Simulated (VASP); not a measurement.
Here is a VASP 6.6.1 calculation.

The input INCAR:

```
PREC = Accurate
ENCUT = 520
EDIFF = 1E-7
ISMEAR = -1
SIGMA = 0.1
LREAL = False
LASPH = True
NELM = 60
ALGO = Normal
ISIF = 2
LWAVE = False
LCHARG = False
NBANDS = 21
```

The input KPOINTS:

```
Automatic mesh
0
Gamma
  8 8 5
```

Contents of POSCAR:

```
TiH
1.0
    2.9474900000      0.0000000000      0.0000000000
    0.0000000000      2.9474900000      0.0000000000
    0.0000000000      0.0000000000      4.5681400000
Ti H
2 2
Direct
    0.5000000000     -0.0678543439      0.5000000000
    0.0000000000      0.5000000000      0.0000000000
    0.0000000000      0.0000000000      0.2500000000
    0.0000000000      0.0000000000      0.7500000000
```

Potentials or basis: VASP PAW LDA potentials, release 64 (Ti_sv, H).

Launch:

```bash
$ cat potpaw_LDA.64/Ti_sv/POTCAR potpaw_LDA.64/H/POTCAR > POTCAR
$ mpirun -np 1 vasp_std > vasp.out
```

**Question.** What does it give for the band gap on the k mesh?

**Answer.** Zero (bands 13 and 14 overlap by 0.46 eV).

**Question.** Estimate the pressure.

**Answer.** -6.3 GPa.

Stress tensor (GPa, compression positive):
```
-6.90  0.00  0.00
 0.00 -6.74  0.00
 0.00  0.00 -5.37
```

Caveat: the cell stands under tension.

The LDA single point behind this (4 atoms in its input) needed 95 s on one MPI rank of Intel Xeon 8259CL. The host was shared, so the time is rough.
